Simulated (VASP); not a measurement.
HfN:

```xyz
2
Lattice="0.0000 2.2650 2.2650 2.2650 0.0000 2.2650 2.2650 2.2650 0.0000" Properties=species:S:1:pos:R:3 pbc="T T T"
Hf    0.0000    0.0000    0.0000
N     2.2650    2.2650    2.2650
```

* Program: VASP 6.6.1
* Task: relaxation of cell and atoms
* Functional: PBEsol
* Potentials or basis: VASP PAW PBE potentials, release 64 (Hf_pv, N)
* Cutoff: 600 eV
* k mesh: 16 × 16 × 16
* Occupations: gaussian, width 0.2 eV
* Spin: no spin polarisation

At the start: pressure -7.4 GPa; volume 11.62 Å³/atom.

**Question.** Where does the relaxation end?

**Answer.** Over 4 steps the energy falls by 7.3 meV/atom and the volume is 11.31 Å³/atom (-2.7 %); space group Fm-3m (No. 225, to 0.1 Å) before and after.

Step by step:
| step | energy change (eV) | largest force (eV/Å) | pressure (GPa) | volume (Å³) |
| --- | --- | --- | --- | --- |
| 1 | 0.0000 | 0.0000 | -7.39 | 23.24 |
| 2 | 0.0431 | 0.0000 | 16.95 | 21.48 |
| 3 | -0.0145 | 0.0000 | -0.12 | 22.63 |
| 4 | -0.0145 | 0.0000 | 0.03 | 22.62 |

Final structure:
```yaml
crystal:
  lattice:
    - [0.00000, 2.24476, 2.24476]
    - [2.24476, 0.00000, 2.24476]
    - [2.24476, 2.24476, 0.00000]
  atoms:
    - { symbol: Hf, position: [0.00000, 0.00000, 0.00000] }
    - { symbol: N, position: [0.50000, 0.50000, 0.50000] }
```

Caveat: the PAW data sets were made with another functional, which shifts forces and pressure a little; an odd number of electrons without spin polarisation forces a metal; a magnetic or distorted state may lie lower.

Run time: the PBEsol cell relaxation behind this (2 atoms in its input) took 55 s (wall time) on one MPI rank of Intel Xeon 6975P-C (Granite Rapids). The command was `mpirun -np 1 vasp_std > vasp.out`. The host was shared with other jobs.
